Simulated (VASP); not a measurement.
# CuAu (P4/mmm) in VASP: a series of runs

Runs on CuAu. Level: PBEsol. Tasks: single point.

All numbers are computed with VASP 6.6.1; they aren't measurements. Logs are shortened: lines on timing, memory, paths and dates and some standing lists are left out, and cuts for length are marked.

## 1. The cell of the first run

Symmetry: P4/mmm, No. 123, tetragonal system. The conventional cell has a = 2.856 Å, b = 2.856 Å, c = 3.670 Å, α = 90.00°, β = 90.00°, γ = 90.00°. Within 3.7 Å of Cu (site symmetry 4/mmm) lie 8 Au at 2.73 Å and 6 Cu at 2.86 to 3.67 Å. Within 3.7 Å of Au (site symmetry 4/mmm) lie 8 Cu at 2.73 Å and 6 Au at 2.86 to 3.67 Å.

## 2. Single point, PBEsol (strain +0.0200 x Voigt [1, 1, 0, 0, 0, 0])

File INCAR:

```
SYSTEM = CuAu
ALGO = Fast
EDIFF = 1E-7
ENCUT = 520
GGA = PS
ISIF = 2
ISMEAR = 0
LASPH = .True.
LCHARG = .False.
LREAL = .False.
LWAVE = .False.
NBANDS = 18
NELM = 100
PREC = Accurate
SIGMA = 0.15
```

File KPOINTS:

```
k-points
0
Gamma
  18 18 14
  0 0 0
```

File POSCAR:

```
CuAu
1.0
    2.8560000000      0.0000000000      0.0000000000
    0.0000000000      2.8560000000      0.0000000000
    0.0000000000      0.0000000000      3.6700000000
Cu Au
1 1
Direct
    0.5000000000      0.5000000000      0.5000000000
    0.0000000000      0.0000000000      0.0000000000
```

Potentials or basis: VASP PAW PBE potentials, release 64 (Cu, Au).

The run is started by

```sh
> cat potpaw_PBE.64/Cu/POTCAR potpaw_PBE.64/Au/POTCAR > POTCAR
> mpirun -np 1 vasp_std > vasp.out
```

OUTCAR:

```text
SYSTEM = CuAu
   EDIFF = 1E-7
   ENCUT = 520
   GGA = PS
   ISIF = 2
   ISMEAR = 0
   LASPH = .True.
   LREAL = .False.
   NELM = 100
   PREC = Accurate

 ion  position               nearest neighbor table
   1  0.500  0.500  0.500-   2 2.73   2 2.73   2 2.73   2 2.73   2 2.73   2 2.73   2 2.73   2 2.73

   2  0.000  0.000  0.000-   1 2.73   1 2.73   1 2.73   1 2.73   1 2.73   1 2.73   1 2.73   1 2.73

  LATTYP: Found a simple tetragonal cell.
 ALAT       =     2.8560000000
 C/A-ratio  =     1.2850140056

  Lattice vectors:

 A1 = (   2.8560000000,   0.0000000000,   0.0000000000)
 A2 = (   0.0000000000,   2.8560000000,   0.0000000000)
 A3 = (   0.0000000000,   0.0000000000,   3.6700000000)

Analysis of symmetry for initial positions (statically):
=====================================================================
 Subroutine PRICEL returns:
 Original cell was already a primitive cell.

 Routine SETGRP: Setting up the symmetry group for a
 simple tetragonal supercell.

 Subroutine GETGRP returns: Found 16 space group operations
 (whereof 16 operations were pure point group operations)
 out of a pool of 16 trial point group operations.

The static configuration has the point symmetry D_4h.

Analysis of symmetry for dynamics (positions and initial velocities):
=====================================================================
 Subroutine PRICEL returns:
 Original cell was already a primitive cell.

 Routine SETGRP: Setting up the symmetry group for a
 simple tetragonal supercell.

 Subroutine GETGRP returns: Found 16 space group operations
 (whereof 16 operations were pure point group operations)
 out of a pool of 16 trial point group operations.

The dynamic configuration has the point symmetry D_4h.

 Subroutine INISYM returns: Found 16 space group operations
 (whereof 16 operations are pure point group operations),
 and found     1 'primitive' translations

----------------------------------------------------------------------------------------

                                     Primitive cell

  volume of cell :      29.9352

  direct lattice vectors                    reciprocal lattice vectors
     2.856000000  0.000000000  0.000000000     0.350140056  0.000000000  0.000000000
     0.000000000  2.856000000  0.000000000     0.000000000  0.350140056  0.000000000
     0.000000000  0.000000000  3.670000000     0.000000000  0.000000000  0.272479564

  length of vectors
     2.856000000  2.856000000  3.670000000     0.350140056  0.350140056  0.272479564

  position of ions in fractional coordinates (direct lattice)
     0.500000000  0.500000000  0.500000000
     0.000000000  0.000000000  0.000000000

  ion indices of the primitive-cell ions
   primitive index   ion index
                 1           1
                 2           2

----------------------------------------------------------------------------------------

 KPOINTS: k-points

Automatic generation of k-mesh.
 Grid dimensions read from file:
 generate k-points for:   18   18   14

 Generating k-lattice:

  Cartesian coordinates                     Fractional coordinates (reciprocal lattice)
     0.019452225  0.000000000  0.000000000     0.055555556  0.000000000  0.000000000
     0.000000000  0.019452225  0.000000000     0.000000000  0.055555556  0.000000000
     0.000000000  0.000000000  0.019462826     0.000000000  0.000000000  0.071428571

  Length of vectors
     0.019452225  0.019452225  0.019462826

  Shift w.r.t. Gamma in fractional coordinates (k-lattice)
     0.000000000  0.000000000  0.000000000

 Subroutine IBZKPT returns following result:
 ===========================================

 Found    440 irreducible k-points:

 Following reciprocal coordinates:
            Coordinates               Weight
  0.000000  0.000000  0.000000      1.000000
  0.055556  0.000000  0.000000      4.000000
  0.111111  0.000000  0.000000      4.000000
  0.166667  0.000000  0.000000      4.000000
  0.222222  0.000000  0.000000      4.000000
  0.277778  0.000000  0.000000      4.000000
[... 16 lines left out ...]
  0.277778  0.111111  0.000000      8.000000
  0.333333  0.111111  0.000000      8.000000
 [... further k-points ...]
   k-points           NKPTS =    440   k-points in BZ     NKDIM =    440   number of bands    NBANDS=     18
   number of dos      NEDOS =    301   number of ions     NIONS =      2
   total plane-waves  NPLWV =  16128
   dimension x,y,z NGX =    24 NGY =   24 NGZ =   28
   dimension x,y,z NGXF=    48 NGYF=   48 NGZF=   56
   ions per type =               1   1
   NGX,Y,Z   is equivalent  to a cutoff of  13.97, 13.97, 12.68 a.u.
   NGXF,Y,Z  is equivalent  to a cutoff of  27.94, 27.94, 25.37 a.u.
 SYSTEM =  CuAu
   PREC   = accura    normal or accurate (medium, high low for compatibility)
   ISTART =      0    job   : 0-new  1-cont  2-samecut
   ICHARG =      2    charge: 1-file 2-atom 10-const
   ISPIN  =      1    spin polarized calculation?
   LNONCOLLINEAR =      F non collinear calculations
   LSORBIT =      F    spin-orbit coupling
   LASPH  =      T    aspherical Exc in radial PAW
   ENCUT  =  520.0 eV  38.22 Ry    6.18 a.u.   5.31  5.31  6.82*2*pi/ulx,y,z
   NELM   =    100;   NELMIN=  2; NELMDL= -5     # of ELM steps
   EDIFF  = 0.1E-06   stopping-criterion for ELM
   LREAL  =      F    real-space projection
   EDIFFG = 0.1E-05   stopping-criterion for IOM
   NSW    =      0    number of steps for IOM
   IBRION =     -1    ionic relax: 0-MD 1-quasi-New 2-CG
   NFREE  =      0    steps in history (QN), initial steepest desc. (CG)
   ISIF   =      2    stress and relaxation
   ISYM   =      2    0-nonsym 1-usesym 2-fastsym
   POTIM  = 0.5000    time-step for ionic-motion
   TEBEG  =    0.0;   TEEND  =   0.0 temperature during run
   PSTRESS=    0.0 pullay stress
   NELECT =      22.0000    total number of electrons
   NUPDOWN=      -1.0000    fix difference up-down
   EMIN   =  10.00;   EMAX   =-10.00  energy-range for DOS
   EFERMI =   0.00;   METHOD = LEGACY
   ISMEAR =     0;   SIGMA  =   0.15  broadening in eV -4-tet -1-fermi 0-gaus
   EFERMI_NEDOS =   21; number of points for ismear=-14 and -15
   IALGO  =     68    algorithm
   IMIX   =      4    mixing-type and parameters
     AMIX     =   0.40;   BMIX     =  1.00
     AMIX_MAG =   1.60;   BMIX_MAG =  1.00
  volume/ion in A,a.u.               =      14.97       101.01
  Fermi-wavevector in a.u.,A,eV,Ry     =   1.477366  2.791818 29.696234  2.182612
  Thomas-Fermi vector in A             =   2.591779
   LORBIT       =      0    0 simple, 1 ext, 2 COOP (PROOUT), +10 PAW based schemes
   GGA     = PS    functional components
   LHFCALC =     F    Hartree Fock is set to
   AEXX    =    0.0000 exact exchange contribution
   IVDW    =     0    specifies the selected vdW correction
   LEPSILON=     F    determine dielectric tensor
   LRPA    =     F    only Hartree local field effects (RPA)
 non-spin polarized calculation
 RMM-DIIS sequential band-by-band and
 Gauss-broadening in eV      SIGMA  =   0.15
  energy-cutoff  :      520.00
  volume of cell :       29.94
 maximum number of plane-waves:       832
 NGX is ok and might be reduce to    24

 number of electron      22.0000001 magnetization

 Free energy of the ion-electron system (eV)
  ---------------------------------------------------
  ext. energy  EPLUGINS =         0.00000000
  ---------------------------------------------------
  free energy    TOTEN  =        -8.32436457 eV

  energy without entropy =       -8.31749346  energy(sigma->0) =       -8.32092901

 E-fermi :   8.1368     XC(G=0): -12.6728

 val. band max:        8.1355885758   @ k =   0.3889   0.3333   0.2857
 cond. band min:       8.1542051677   @ k =   0.3333   0.1111   0.4286
 fundamental gap:      0.0186165919
 Fermi energy:         8.1367610223

 k-point     1 :       0.0000    0.0000    0.0000
  band No.  band energies     occupation
      1      -1.4222      2.00000
      2       1.7948      2.00000
      3       1.9336      2.00000
      4       4.1699      2.00000
      5       4.1699      2.00000
      6       5.1434      2.00000
[... 10 lines left out ...]
     17      24.4078      0.00000
     18      25.5361      0.00000

 k-point     2 :       0.0556    0.0000    0.0000
  band No.  band energies     occupation
      1      -1.3527      2.00000
      2       1.8305      2.00000
      3       1.9704      2.00000
      4       4.1310      2.00000
      5       4.1860      2.00000
      6       5.1151      2.00000
[... 10 lines left out ...]
     17      24.9556      0.00000
     18      25.5650      0.00000

 k-point     3 :       0.1111    0.0000    0.0000
  band No.  band energies     occupation
      1      -1.1477      2.00000
      2       1.9182      2.00000
      3       2.0958      2.00000
      4       4.0173      2.00000
      5       4.2335      2.00000
      6       5.0324      2.00000
[... 10 lines left out ...]
     17      25.5866      0.00000
     18      26.3889      0.00000

 k-point     4 :       0.1667    0.0000    0.0000
  band No.  band energies     occupation
      1      -0.8183      2.00000
      2       2.0315      2.00000
      3       2.3223      2.00000
      4       3.8391      2.00000
      5       4.3102      2.00000
      6       4.9027      2.00000
[... 10 lines left out ...]
     17      25.3733      0.00000
     18      26.9635      0.00000

 k-point     5 :       0.2222    0.0000    0.0000
  band No.  band energies     occupation
      1      -0.3842      2.00000
      2       2.1677      2.00000
      3       2.6276      2.00000
      4       3.6176      2.00000
      5       4.4117      2.00000
      6       4.7405      2.00000
[... 10 lines left out ...]
     17      24.6868      0.00000
     18      26.3375      0.00000

 k-point     6 :       0.2778    0.0000    0.0000
  band No.  band energies     occupation
      1       0.1239      2.00000
      2       2.3257      2.00000
      3       2.9734      2.00000
      4       3.3831      2.00000
      5       4.5319      2.00000
      6       4.5663      2.00000
[... 10 lines left out ...]
     17      23.6366      0.00000
     18      25.6868      0.00000

 k-point     7 :       0.3333    0.0000    0.0000
  band No.  band energies     occupation
      1       0.6586      2.00000
      2       2.5015      2.00000
      3       3.1671      2.00000
      4       3.3076      2.00000
      5       4.4029      2.00000
      6       4.6609      2.00000
[... 10 lines left out ...]
     17      22.4364      0.00000
     18      24.9792      0.00000

 k-point     8 :       0.3889    0.0000    0.0000
  band No.  band energies     occupation
      1       1.1474      2.00000
      2       2.6906      2.00000
      3       2.9954      2.00000
      4       3.5639      2.00000
      5       4.2708      2.00000
      6       4.7838      2.00000
[... 10 lines left out ...]
     17      22.4502      0.00000
     18      24.3404      0.00000
[... 229 lines left out ...]
     17      22.8708      0.00000
     18      23.9337      0.00000

 k-point    20 :       0.1111    0.1111    0.0000
  band No.  band energies     occupation
      1      -0.8743      2.00000
      2       2.0950      2.00000
      3       2.1989      2.00000
      4       3.9557      2.00000
      5       4.1732      2.00000
      6       4.8911      2.00000
[... 10 lines left out ...]
     17      25.7846      0.00000
     18      26.1740      0.00000

 k-point    21 :       0.1667    0.1111    0.0000
  band No.  band energies     occupation
      1      -0.5474      2.00000
      2       2.2330      2.00000
      3       2.3924      2.00000
      4       3.8052      2.00000
      5       4.1751      2.00000
      6       4.7358      2.00000
[... 10 lines left out ...]
     17      25.6953      0.00000
     18      27.1606      0.00000

 k-point    22 :       0.2222    0.1111    0.0000
  band No.  band energies     occupation
      1      -0.1182      2.00000
      2       2.3662      2.00000
      3       2.6820      2.00000
      4       3.5878      2.00000
      5       4.2008      2.00000
      6       4.5587      2.00000
[... 10 lines left out ...]
     17      24.8915      0.00000
     18      27.2507      0.00000

 k-point    23 :       0.2778    0.1111    0.0000
  band No.  band energies     occupation
      1       0.3826      2.00000
      2       2.5142      2.00000
      3       2.9869      2.00000
      4       3.3505      2.00000
      5       4.2276      2.00000
      6       4.4082      2.00000
[... 10 lines left out ...]
     17      23.7184      0.00000
     18      26.1885      0.00000

 k-point    24 :       0.3333    0.1111    0.0000
  band No.  band energies     occupation
      1       0.9113      2.00000
      2       2.6708      2.00000
      3       3.1310      2.00000
      4       3.2002      2.00000
      5       4.2453      2.00000
      6       4.3628      2.00000
[... 10 lines left out ...]
     17      22.4649      0.00000
     18      24.9900      0.00000

 [... further k-points ...]

------------------------ aborting loop because EDIFF is reached ----------------------------------------

  FORCE on cell =-STRESS in cart. coord.  units (eV):
  Direction    XX          YY          ZZ          XY          YZ          ZX
  --------------------------------------------------------------------------------------
  -------------------------------------------------------------------------------------
  Total       -1.4103810     -1.4103810     -1.4054905      0.0000000      0.0000000      0.0000000
  in kB      -75.4856757    -75.4856757    -75.2239292      0.0000000      0.0000000      0.0000000
  external PRESSURE =     -75.3984269 kB  Pullay stress =       0.0000000 kB

 VOLUME and BASIS-vectors are now :
 -----------------------------------------------------------------------------
  energy-cutoff  :      520.00
  volume of cell :       29.94
      direct lattice vectors                 reciprocal lattice vectors
     2.856000000  0.000000000  0.000000000     0.350140056  0.000000000  0.000000000
     0.000000000  2.856000000  0.000000000     0.000000000  0.350140056  0.000000000
     0.000000000  0.000000000  3.670000000     0.000000000  0.000000000  0.272479564

 POSITION                                       TOTAL-FORCE (eV/Angst)
 -----------------------------------------------------------------------------------
      1.42800      1.42800      1.83500         0.000000      0.000000      0.000000
      0.00000      0.00000      0.00000         0.000000      0.000000      0.000000
 -----------------------------------------------------------------------------------
    total drift:                                0.000000      0.000000     -0.000000

  FREE ENERGIE OF THE ION-ELECTRON SYSTEM (eV)
  ---------------------------------------------------
  free  energy   TOTEN  =        -8.3243645656 eV

  energy  without entropy=       -8.3174934601  energy(sigma->0) =       -8.32092901
```

It took 3.8 min on 1 thread of AMD EPYC 9R14 (Zen 4), shared host; peak memory 0.32 GiB.

What came out:

```
Free energy            : -8.3244 eV
Pressure               : -7.5 GPa
Band gap on the k mesh : zero (bands 11 and 12 overlap by 7.07 eV)
```

Caveat: the cell differs from its parent crystal (strain +0.0200 x Voigt [1, 1, 0, 0, 0, 0]); the cell stands under tension; the PAW data sets were made with another functional, which shifts forces and pressure a little; spin-orbit coupling is left out, which moves the levels of the heavy elements.

(Continued in part 2 of 2.)
